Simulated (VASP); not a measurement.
# HfB (C2/m) in VASP: a series of runs

HfB is run at these levels: PBE; tasks: single point.

Everything below comes from runs of VASP 6.6.1. Logs are shortened: lines on timing, memory, paths and dates and some standing lists are left out, and cuts for length are marked.

### 1 The cell of the first run

Symmetry: C2/m, No. 12, monoclinic system. The conventional cell has a = 5.879 Å, b = 3.418 Å, c = 3.418 Å, α = 90.00°, β = 124.69°, γ = 90.00°. Within 3.2 Å of Hf (site symmetry 2/m) lie 6 B at 2.42 Å. B (site symmetry 2/m) has 6 Hf at 2.42 Å within 3.2 Å.

### 2 Single point, PBE (shear of c along a, cell held: +1.5 %)

Contents of INCAR:

```
SYSTEM = HfB
ALGO = Normal ; EDIFF = 1E-7
ENCUT = 520 ; GGA = PE
ISIF = 2 ; ISMEAR = 0
LASPH = .TRUE. ; LCHARG = .FALSE.
LREAL = .FALSE. ; LWAVE = .FALSE.
NBANDS = 21 ; NELM = 60
PREC = Accurate ; SIGMA = 0.1
```

Contents of KPOINTS:

```
k-points
0
G
  12 12 10
  0 0 0
```

Contents of POSCAR:

```
HfB
1.0
    2.4168983057      2.4168983057      0.0000000000
   -2.4168983057      2.4168983057      0.0000000000
    0.0512701554      0.0512701554      4.8337966114
Hf B
2 2
Direct
    0.5000000000      0.5000000000      0.0000000000
    0.0000000000      0.0000000000      0.5000000000
    0.0000000000      0.0000000000      0.0000000000
    0.5000000000      0.5000000000      0.5000000000
```

Potentials or basis: VASP PAW PBE potentials, release 64 (Hf_pv, B).

Run with:

```console
$ cat potpaw_PBE.64/Hf_pv/POTCAR potpaw_PBE.64/B/POTCAR > POTCAR
$ mpirun -np 1 vasp_std > vasp.out
```

OUTCAR:

```text
SYSTEM = HfB
   EDIFF = 1E-7
   ENCUT = 520
   GGA = PE
   ISIF = 2
   ISMEAR = 0
   LASPH = .TRUE.
   LREAL = .FALSE.
   NELM = 60
   PREC = Accurate

 ion  position               nearest neighbor table
   1  0.500  0.500  0.000-   3 2.42   3 2.42   3 2.42   3 2.42   4 2.42   4 2.42   2 3.40   2 3.40
                             2 3.40   2 3.40   2 3.44   2 3.44   2 3.44   2 3.44
   2  0.000  0.000  0.500-   4 2.42   4 2.42   4 2.42   4 2.42   3 2.42   3 2.42   1 3.40   1 3.40
                             1 3.40   1 3.40   1 3.44   1 3.44   1 3.44   1 3.44
   3  0.000  0.000  0.000-   1 2.42   1 2.42   1 2.42   1 2.42   2 2.42   2 2.42
   4  0.500  0.500  0.500-   2 2.42   2 2.42   2 2.42   2 2.42   1 2.42   1 2.42

  LATTYP: Found a simple monoclinic cell.
 ALAT       =     3.4180103628
 B/A-ratio  =     1.0000000000
 C/A-ratio  =     1.4143726525
 COS(beta)  =    -0.0149983128

  Lattice vectors:

 A1 = (   2.4168983057,   2.4168983057,   0.0000000000)
 A2 = (   2.4168983057,  -2.4168983057,   0.0000000000)
 A3 = (  -0.0512701554,  -0.0512701554,  -4.8337966114)

Analysis of symmetry for initial positions (statically):
=====================================================================
 Subroutine PRICEL returns following result:

  LATTYP: Found a base centered monoclinic cell.
 ALAT       =     5.8786038114
 B/A-ratio  =     0.5814323388
 C/A-ratio  =     0.5814323388
 COS(beta)  =    -0.5690982963

  Lattice vectors:

 A1 = (  -2.3912632280,   0.0256350777,   2.4168983057)
 A2 = (   0.0256350777,  -2.3912632280,   2.4168983057)
 A3 = (   2.4168983057,   2.4168983057,   0.0000000000)

   2 primitive cells build up your supercell.

 Routine SETGRP: Setting up the symmetry group for a
 simple monoclinic supercell.

 Subroutine GETGRP returns: Found  4 space group operations
 (whereof  4 operations were pure point group operations)
 out of a pool of  4 trial point group operations.

The static configuration has the point symmetry C_2h.

Analysis of symmetry for dynamics (positions and initial velocities):
=====================================================================
 Subroutine PRICEL returns following result:

  LATTYP: Found a base centered monoclinic cell.
 ALAT       =     5.8786038114
 B/A-ratio  =     0.5814323388
 C/A-ratio  =     0.5814323388
 COS(beta)  =    -0.5690982963

  Lattice vectors:
[... 104 lines left out ...]
 SYSTEM =  HfB
   PREC   = accura    normal or accurate (medium, high low for compatibility)
   ISTART =      0    job   : 0-new  1-cont  2-samecut
   ICHARG =      2    charge: 1-file 2-atom 10-const
   ISPIN  =      1    spin polarized calculation?
   LNONCOLLINEAR =      F non collinear calculations
   LSORBIT =      F    spin-orbit coupling
   LASPH  =      T    aspherical Exc in radial PAW
   ENCUT  =  520.0 eV  38.22 Ry    6.18 a.u.   6.36  6.36  8.99*2*pi/ulx,y,z
   NELM   =     60;   NELMIN=  2; NELMDL= -5     # of ELM steps
   EDIFF  = 0.1E-06   stopping-criterion for ELM
   LREAL  =      F    real-space projection
   EDIFFG = 0.1E-05   stopping-criterion for IOM
   NSW    =      0    number of steps for IOM
   IBRION =     -1    ionic relax: 0-MD 1-quasi-New 2-CG
   NFREE  =      0    steps in history (QN), initial steepest desc. (CG)
   ISIF   =      2    stress and relaxation
   ISYM   =      2    0-nonsym 1-usesym 2-fastsym
   POTIM  = 0.5000    time-step for ionic-motion
   TEBEG  =    0.0;   TEEND  =   0.0 temperature during run
   PSTRESS=    0.0 pullay stress
   NELECT =      26.0000    total number of electrons
   NUPDOWN=      -1.0000    fix difference up-down
   EMIN   =  10.00;   EMAX   =-10.00  energy-range for DOS
   EFERMI =   0.00;   METHOD = LEGACY
   ISMEAR =     0;   SIGMA  =   0.10  broadening in eV -4-tet -1-fermi 0-gaus
   EFERMI_NEDOS =   21; number of points for ismear=-14 and -15
   IALGO  =     38    algorithm
   IMIX   =      4    mixing-type and parameters
     AMIX     =   0.40;   BMIX     =  1.00
     AMIX_MAG =   1.60;   BMIX_MAG =  1.00
  volume/ion in A,a.u.               =      14.12        95.27
  Fermi-wavevector in a.u.,A,eV,Ry     =   1.264118  2.388836 21.742028  1.597994
  Thomas-Fermi vector in A             =   2.397440
   LORBIT       =      0    0 simple, 1 ext, 2 COOP (PROOUT), +10 PAW based schemes
   GGA     = PE    functional components
   LHFCALC =     F    Hartree Fock is set to
   AEXX    =    0.0000 exact exchange contribution
   IVDW    =     0    specifies the selected vdW correction
   LEPSILON=     F    determine dielectric tensor
   LRPA    =     F    only Hartree local field effects (RPA)
 non-spin polarized calculation
 Gauss-broadening in eV      SIGMA  =   0.10
  energy-cutoff  :      520.00
  volume of cell :       56.47
 maximum number of plane-waves:      1544
 NGX is ok and might be reduce to    28
   NGX = 13   NGY = 13   NGZ = 17

 number of electron      26.0000005 magnetization

 Free energy of the ion-electron system (eV)
  ---------------------------------------------------
  ext. energy  EPLUGINS =         0.00000000
  ---------------------------------------------------
  free energy    TOTEN  =       -34.92930233 eV

  energy without entropy =      -34.92044368  energy(sigma->0) =      -34.92487300

 E-fermi :   4.2909     XC(G=0): -11.6685

 val. band max:        4.2865084755   @ k =   0.0833   0.0000   0.5000
 cond. band min:       4.2991532189   @ k =   0.4167   0.4167   0.3000
 fundamental gap:      0.0126447434
 Fermi energy:         4.2909339344

 k-point     1 :       0.0000    0.0000    0.0000
  band No.  band energies     occupation
      1     -25.1266      2.00000
      2     -24.8910      2.00000
      3     -24.8904      2.00000
      4     -24.7381      2.00000
      5     -24.7331      2.00000
      6     -24.7208      2.00000
[... 565 lines left out ...]
     20      10.3469      0.00000
     21      11.0562      0.00000

 [... further k-points ...]
[... 5 lines left out ...]
  --------------------------------------------------------------------------------------
  -------------------------------------------------------------------------------------
  Total        0.0184498      0.0184498      0.0947839     -0.0058827     -0.2079726     -0.2079726
  in kB        0.5234406      0.5234406      2.6891190     -0.1668987     -5.9004024     -5.9004026
  external PRESSURE =       1.2453334 kB  Pullay stress =       0.0000000 kB

 VOLUME and BASIS-vectors are now :
 -----------------------------------------------------------------------------
  energy-cutoff  :      520.00
  volume of cell :       56.47
      direct lattice vectors                 reciprocal lattice vectors
     2.416898306  2.416898306  0.000000000     0.206876722  0.206876722 -0.004388518
    -2.416898306  2.416898306  0.000000000    -0.206876722  0.206876722  0.000000000
     0.051270155  0.051270155  4.833796611     0.000000000  0.000000000  0.206876722

 POSITION                                       TOTAL-FORCE (eV/Angst)
 -----------------------------------------------------------------------------------
      0.00000      2.41690      0.00000        -0.000000      0.000000      0.000000
      0.02564      0.02564      2.41690         0.000000     -0.000000      0.000000
      0.00000      0.00000      0.00000        -0.000000     -0.000000      0.000000
      0.02564      2.44253      2.41690         0.000000     -0.000000     -0.000000
 -----------------------------------------------------------------------------------
    total drift:                               -0.000000      0.000000     -0.000000

  FREE ENERGIE OF THE ION-ELECTRON SYSTEM (eV)
  ---------------------------------------------------
  free  energy   TOTEN  =       -34.9293023311 eV

  energy  without entropy=      -34.9204436761  energy(sigma->0) =      -34.92487300
```

OSZICAR:

```text
N       E                     dE             d eps       ncg     rms          rms(c)
DAV:   1     0.720135037698E+02    0.72014E+02   -0.14262E+04 18252   0.119E+03
DAV:   2    -0.347443848399E+02   -0.10676E+03   -0.10298E+03 22778   0.273E+02
DAV:   3    -0.383861549941E+02   -0.36418E+01   -0.35892E+01 23697   0.349E+01
DAV:   4    -0.384168020135E+02   -0.30647E-01   -0.30601E-01 22769   0.368E+00
DAV:   5    -0.384170768230E+02   -0.27481E-03   -0.27478E-03 23174   0.320E-01    0.759E+01
DAV:   6    -0.350385279671E+02    0.33785E+01   -0.11730E+01 19736   0.135E+01    0.482E+01
DAV:   7    -0.350008336760E+02    0.37694E-01   -0.20789E+00 22387   0.704E+00    0.990E+00
DAV:   8    -0.349295717991E+02    0.71262E-01   -0.37081E-01 20522   0.262E+00    0.134E+00
DAV:   9    -0.349293322434E+02    0.23956E-03   -0.11318E-02 22502   0.662E-01    0.308E-01
DAV:  10    -0.349293034576E+02    0.28786E-04   -0.24681E-04 22572   0.884E-02    0.411E-02
DAV:  11    -0.349293039036E+02   -0.44603E-06   -0.86267E-06 23817   0.155E-02    0.317E-02
DAV:  12    -0.349293023136E+02    0.15900E-05   -0.21586E-06 21463   0.944E-03    0.187E-03
DAV:  13    -0.349293023311E+02   -0.17568E-07   -0.14728E-07 15957   0.230E-03
   1 F= -.34929302E+02 E0= -.34924873E+02  d E =-.885866E-02
```

stdout:

```text
POSCAR found type information on POSCAR HfB
 POSCAR found :  2 types and       4 ions
 scaLAPACK will be used
 LDA part: xc-table for (Slater+PW92), standard interpolation
 POSCAR, INCAR and KPOINTS ok, starting setup
 FFT: planning ... GRIDC
 FFT: planning ... GRID_SOFT
 FFT: planning ... GRID
 WAVECAR not read
 entering main loop
```

Wall time 5.1 min (1 thread of Intel Xeon 6975P-C, shared host); peak memory 0.53 GiB.

Results:

- Free energy: -34.9293 eV
- Pressure: 0.1 GPa
- Band gap on the k mesh: zero (band 13 reaches 6.24 eV, above the bottom of band 14 at 3.05 eV)

Caveat: the cell differs from its parent crystal (shear of c along a, cell held: +1.5 %); spin-orbit coupling is left out, which moves the levels of the heavy elements.

### 3 Single point, PBE (shear of c along a, cell held: +3.0 %)

Contents of INCAR:

```
SYSTEM = HfB
PREC = Accurate
ENCUT = 520
EDIFF = 1E-6
ISMEAR = 0
SIGMA = 0.1
LREAL = .FALSE.
LASPH = .TRUE.
NELM = 100
ALGO = Normal
ISIF = 2
LWAVE = .FALSE.
LCHARG = .FALSE.
GGA = PE
NBANDS = 21
```

Contents of KPOINTS:

```
Automatic mesh
0
G
  12 12 10
  0 0 0
```

POSCAR: that of step 2 with these lines changed.

```diff
@@ -4,3 +4,3 @@
    -2.4168983057      2.4168983057      0.0000000000
-    0.0512701554      0.0512701554      4.8337966114
+    0.1025403109      0.1025403109      4.8337966114
 Hf B
```

Potentials or basis: VASP PAW PBE potentials, release 64 (Hf_pv, B).

Run with:

```console
$ cat potpaw_PBE.64/Hf_pv/POTCAR potpaw_PBE.64/B/POTCAR > POTCAR
$ mpirun -np 1 vasp_std > vasp.out
```

Wall time 4.3 min (1 thread of Intel Xeon 6975P-C, shared host); peak memory 0.54 GiB.

The run converged. Its results:

| Item | Value |
| --- | --- |
| Free energy | -34.9226 eV |
| Pressure | 0.1 GPa |
| Band gap on the k mesh | zero (band 13 reaches 6.24 eV, above the bottom of band 14 at 3.06 eV) |

Stress tensor (GPa, compression positive):
```
 0.03 -0.07 -1.18
-0.07  0.03 -1.18
-1.18 -1.18  0.16
```

Levels at points of the mesh, in eV from the Fermi level:
| k point | band 10 | band 11 | band 12 | band 13 | band 14 | band 15 | band 16 | band 17 | band 18 | band 19 |
| --- | --- | --- | --- | --- | --- | --- | --- | --- | --- | --- |
| (0.00, 0.00, 0.00) | -0.79 | 1.84 | 1.93 | 1.94 | 2.03 | 2.23 | 3.44 | 3.56 | 3.68 | 3.71 |
| (0.50, 0.00, 0.00) | -2.78 | -1.08 | -1.08 | -0.74 | -0.74 | 4.14 | 4.14 | 5.88 | 5.88 | 6.35 |
| (0.00, 0.50, 0.00) | -2.77 | -1.09 | -1.09 | -0.74 | -0.74 | 4.13 | 4.13 | 5.88 | 5.88 | 6.36 |
| (0.50, 0.50, 0.00) | -1.26 | -0.79 | -0.79 | 1.80 | 1.80 | 2.07 | 2.07 | 5.38 | 5.38 | 6.73 |
| (0.00, 0.00, 0.50) | -1.62 | 0.34 | 0.34 | 1.34 | 1.34 | 1.36 | 1.36 | 4.45 | 4.45 | 6.36 |
| (0.50, 0.00, 0.50) | -4.38 | -1.35 | -1.20 | -1.11 | -0.95 | 5.46 | 5.61 | 5.62 | 5.83 | 6.40 |
| (0.00, 0.50, 0.50) | -4.49 | -1.28 | -1.28 | -1.02 | -1.02 | 5.43 | 5.43 | 5.76 | 5.76 | 6.55 |
| (0.50, 0.50, 0.50) | -1.37 | -1.36 | -1.36 | -1.24 | -1.24 | 4.84 | 4.84 | 4.86 | 4.86 | 6.68 |

Caveat: the cell differs from its parent crystal (shear of c along a, cell held: +3.0 %); spin-orbit coupling is left out, which moves the levels of the heavy elements.

### 4 Single point, PBE (shear of c along a, cell held: +4.5 %)

Contents of INCAR:

```
SYSTEM = HfB
ALGO = Normal
EDIFF = 1E-6
ENCUT = 520
GGA = PE
ISIF = 2
ISMEAR = 0
LASPH = .TRUE.
LCHARG = .FALSE.
LREAL = .FALSE.
LWAVE = .FALSE.
NBANDS = 21
NELM = 60
PREC = Accurate
SIGMA = 0.1
```

Contents of KPOINTS:

```
k-points
0
G
  12 12 10
  0 0 0
```

POSCAR: that of step 3 with these lines changed.

```diff
@@ -4,3 +4,3 @@
    -2.4168983057      2.4168983057      0.0000000000
-    0.1025403109      0.1025403109      4.8337966114
+    0.1538104663      0.1538104663      4.8337966114
 Hf B
```

Run with:

```console
$ cat potpaw_PBE.64/Hf_pv/POTCAR potpaw_PBE.64/B/POTCAR > POTCAR
$ mpirun -np 1 vasp_std > vasp.out
```

Run time: 4.2 min. Hardware: 1 thread of Intel Xeon 6975P-C, shared host; peak memory 0.54 GiB.

Results (log left out):

* Free energy: -34.9116 eV
* Pressure: 0.1 GPa
* Band gap on the k mesh: zero (band 13 reaches 6.25 eV, above the bottom of band 14 at 3.06 eV)

Stress tensor (GPa, compression positive):
```
 0.06 -0.15 -1.76
-0.15  0.06 -1.76
-1.76 -1.76  0.08
```

Levels at points of the mesh, in eV from the Fermi level:
| k point | band 11 | band 12 | band 13 | band 14 | band 15 | band 16 | band 17 | band 18 |
| --- | --- | --- | --- | --- | --- | --- | --- | --- |
| (0.00, 0.00, 0.00) | 1.73 | 1.92 | 1.93 | 2.01 | 2.32 | 3.37 | 3.56 | 3.71 |
| (0.50, 0.00, 0.00) | -1.08 | -1.08 | -0.75 | -0.75 | 4.12 | 4.12 | 5.87 | 5.87 |
| (0.00, 0.50, 0.00) | -1.11 | -1.11 | -0.75 | -0.75 | 4.11 | 4.11 | 5.87 | 5.87 |
| (0.50, 0.50, 0.00) | -0.80 | -0.80 | 1.72 | 1.72 | 2.12 | 2.12 | 5.36 | 5.36 |
| (0.00, 0.00, 0.50) | 0.32 | 0.32 | 1.34 | 1.34 | 1.37 | 1.37 | 4.44 | 4.44 |
| (0.50, 0.00, 0.50) | -1.46 | -1.23 | -1.10 | -0.85 | 5.35 | 5.58 | 5.58 | 5.91 |
| (0.00, 0.50, 0.50) | -1.36 | -1.36 | -0.95 | -0.95 | 5.29 | 5.29 | 5.78 | 5.78 |
| (0.50, 0.50, 0.50) | -1.37 | -1.37 | -1.25 | -1.25 | 4.82 | 4.82 | 4.85 | 4.85 |

Caveat: the cell differs from its parent crystal (shear of c along a, cell held: +4.5 %); spin-orbit coupling is left out, which moves the levels of the heavy elements.

### 5 Overview

```tsv
cell	gap on the mesh (eV)	pressure (GPa)
a = 3.418, b = 3.418, c = 4.834 Å, angles 90.0, 89.1, 90.0°, 4 atoms	none	0.1
a = 3.418, b = 3.418, c = 4.836 Å, angles 90.0, 88.3, 90.0°, 4 atoms	none	0.1
a = 3.418, b = 3.418, c = 4.839 Å, angles 90.0, 87.4, 90.0°, 4 atoms	none	0.1
```

Alike in all rows: task single point; level PBE; potentials or basis VASP PAW PBE potentials, release 64 (Hf_pv, B); no spin polarisation; k mesh 12 × 12 × 10; cutoff (eV) 520; smearing gaussian 0.1 eV.

Caveats: spin-orbit coupling is left out, which moves the levels of the heavy elements.

Absolute energies hang on the potentials; compare differences alone.
